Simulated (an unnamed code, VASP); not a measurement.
**BiPb4: VASP beside the unnamed code**

```
Bi Pb
1.0
     3.56309    0.00000    0.00000
    -1.78154    3.08573    0.00000
     0.00000    0.00000   27.63700
Bi Pb
1 4
Direct
  0.83333 0.16667 0.29582
  0.16667 0.83333 0.39440
  0.50000 0.50000 0.50000
  0.83333 0.16667 0.60560
  0.16667 0.83333 0.70418
```

Alike in both runs: task single point; functional PBE; k mesh 12 × 12 × 1; occupations fermi-dirac, width 0.08 eV; no spin polarisation.

```csv
,VASP,unnamed code
version,VASP 6.6.1,unnamed code
potentials or method,"VASP PAW PBE potentials, release 64 (Bi_d, Pb_d)","PAW with the unnamed code's default frozen-core files, scalar-relativistic"
plane-wave cutoff (eV),520,420
valence electrons in the cell,71,71
```

```csv
,VASP,unnamed code,unnamed code less VASP
rms of the force components (eV/Å),0.032,0.032,+0.0003
```

Atom by atom the forces differ by 0.001 eV/Å (rms over components).

Spin-orbit coupling is off throughout.

Time and hardware:

|  | VASP | unnamed code |
| --- | --- | --- |
| wall time | not given | 12 s |
| run on | 1 core | 2 threads |
| processor | Intel Xeon 6975P-C (Granite Rapids) | Arm Neoverse V1 |
| launch command | `mpirun -np 1 vasp_std > vasp.out` | `dft run input.yaml --threads 2 --pin off --max-ram 4096MiB --backend cpu --events-out ev --progress --plain --runs-dir out` |

Each time is that of a single run on a shared host, so it is rough. A time includes anything else that the run computed. The unnamed code was a development build. These times show the scale of the cost.
